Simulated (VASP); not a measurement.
Set up this calculation in VASP 6.6.1, as the native input.

```
Task                   : single point
Functional             : PBE
Dispersion             : D3(BJ)
Potentials or basis    : VASP PAW PBE potentials, release 64 (O, H, Ag, F)
Cutoff                 : 520 eV
k mesh                 : 1 × 1 × 1
Occupations            : fermi-dirac, width 0.02 eV
Spin                   : no spin polarisation
Dipole correction      : no
Further INCAR settings : ALGO = Normal; EDIFF = 1e-06; NBANDS = 49
```

The structure of AgH12O6F lies in POSCAR:

```
AgH12O6F
1.0
    6.0731780000      0.0000000000      0.0000000000
    0.0000000000      6.0731780000      0.0000000000
    0.0000000000      0.0000000000      6.0731780000
O H Ag F
6 12 1 1
Direct
    0.7833295846      0.7457709950      0.7944934267
    0.2676358243      0.8724097993      0.9327406508
    0.6842710686      0.5166487793      0.4190886551
   -0.0432228398      0.9030198028      0.2691506819
    0.3457662529      0.2923839874      0.2619880399
    0.9733783531      0.3597128225      0.9400844171
    0.9467860155      0.7593882478      0.7875283748
    0.7452440880      0.6657799261      0.6394016444
    0.2717687511      0.9726209243      0.7940159172
    0.4071838500      0.7798882233      0.9195844416
    0.7559139548      0.6233803784      0.3242453951
    0.5502555664      0.4442155326      0.3338120503
    0.0843874492      0.8883487360      0.1767937643
    0.0010208823      0.9822369771      0.3987368722
    0.2598804119      0.2157190189      0.3824356869
    0.2341278322      0.3411228849      0.1485548423
    0.9090627675      0.5018789174      0.9012085600
    1.0221337165      0.2830149223      0.8081436111
    0.6592429861      0.0863468846      0.1125769737
    0.1668483947      0.1404371813      0.5953884441
```

One way to write it, as run:

INCAR

```
PREC     = Accurate       # precision mode
ENCUT    = 520            # plane-wave cutoff, eV
EDIFF    = 1E-6           # SCF threshold, eV
ISMEAR   = -1             # smearing method
SIGMA    = 0.02           # smearing width, eV
LREAL    = F              # projectors in reciprocal space
LASPH    = T              # aspherical terms in the spheres
NELM     = 120            # most SCF steps
ALGO     = Normal         # electronic algorithm
ISIF     = 2              # what is computed and relaxed
LWAVE    = F              # write WAVECAR
LCHARG   = T              # write CHGCAR
GGA      = PE             # functional
IVDW     = 12             # dispersion correction
LELF     = T              # ELF
LVHAR    = T            
NBANDS   = 49             # bands
GGA_COMPAT= F
```

KPOINTS

```
Automatic mesh
0
Gamma
  1 1 1
```

Potentials or basis: VASP PAW PBE potentials, release 64 (O, H, Ag, F).

Command:

```console
$ cat potpaw_PBE.64/O/POTCAR potpaw_PBE.64/H/POTCAR potpaw_PBE.64/Ag/POTCAR potpaw_PBE.64/F/POTCAR > POTCAR
$ mpirun -np 1 vasp_gam > vasp.out
```

Results of the run:

```
Pressure                   : -2.8 GPa
Largest force              : 2.415 eV/Å
Dispersion energy per atom : -0.046 eV
```

Caveat: the k points lie up to 1.03 Å⁻¹ apart, too coarse for converged energies, forces and pressures.

Wall time 28 s on 1 thread of Intel Xeon 8481C (shared host), peak memory 0.32 GiB.
